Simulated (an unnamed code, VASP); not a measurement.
**Te: VASP beside the unnamed code**

The input INCAR:

```
PREC = Accurate
ENCUT = 520
EDIFF = 1E-6
ISMEAR = -1
SIGMA = 0.08
LREAL = F
LASPH = T
NELM = 100
ALGO = Normal
ISIF = 2
LWAVE = F
LCHARG = F
GGA = PE
NBANDS = 16
```

The input KPOINTS:

```
regular mesh
0
Gamma
  9 9 6
```

File POSCAR:

```
Te
1.0
    4.4280790977      0.0000000000      0.0000000000
   -2.2140395489      3.8348289886      0.0000000000
    0.0000000000      0.0000000000      5.8852337012
Te
3
Direct
    0.7450000000      0.0000000000      0.3333333333
    0.0000000000      0.7450000000      0.6666666667
    0.2550000000      0.2550000000      0.0000000000
```

Input for the unnamed code:

```yaml
crystal:
  lattice:
    - [4.4280790977, 0.0, 0.0]
    - [-2.2140395489, 3.8348289886, 0.0]
    - [0.0, 0.0, 5.8852337012]
  atoms:
    - { symbol: Te, position: [0.745, 0.0, 0.3333333333] }
    - { symbol: Te, position: [0.0, 0.745, 0.6666666667] }
    - { symbol: Te, position: [0.255, 0.255, 0.0] }
kpoints:
  mp_grid: { grid: [9, 9, 6] }
  band_path:
    path:
      - [0.0, 0.0, 0.0]
      - [0.5, 0.0, 0.0]
      - [0.3333333333, 0.3333333333, 0.0]
      - [0.0, 0.0, 0.0]
      - [0.0, 0.0, 0.5]
      - [0.5, 0.0, 0.5]
      - [0.3333333333, 0.3333333333, 0.5]
      - [0.0, 0.0, 0.5]
      - [0.5, 0.0, 0.5]
    npoints: 5
scf:
  occupations: { method: fermi_dirac, width: 0.08 }
hamiltonian:
  xc: pbe
  pseudopotentials: { kind: all_electron, lapw: { basis_error: 0.0005 } }
output:
  forces: true
  stress: true
  eigenvalues: true
```

Change from the starting cell: volume scaled by 0.98.

Alike in both runs: task single point; functional PBE; k mesh 9 × 9 × 6; occupations fermi-dirac, width 0.08 eV; no spin polarisation.

|  | VASP | unnamed code |
| --- | --- | --- |
| version | VASP 6.6.1 | unnamed code |
| potentials or method | VASP PAW PBE potentials, release 64 (Te), cutoff 520 eV | all-electron LAPW, scalar-relativistic |

|  | VASP | unnamed code | unnamed code less VASP |
| --- | --- | --- | --- |
| pressure (GPa) | 4.4 | 4.3 | -0.05 |
| traceless stress, the component that is largest in VASP (GPa) | 1.19 | 1.14 | -0.052 |
| rms of the force components (eV/Å) | 0.454 | 0.439 | -0.0154 |

Atom by atom the forces differ by 0.015 eV/Å (rms over components). The unnamed code ran all-electron here, and VASP with PAW potentials.

Spin-orbit coupling is off throughout.

Time and hardware:

- unnamed code: 51 s of wall time on 1 thread of an Intel Xeon 6975P-C (Granite Rapids), started by `dft run input.yaml --threads 1 --pin off --max-ram 4096MiB --backend cpu --events-out ev --progress --plain --runs-dir out`.

Each time is that of a single run on a shared host, so it is rough. A run may also have computed things that aren't shown. The unnamed code was a development build.
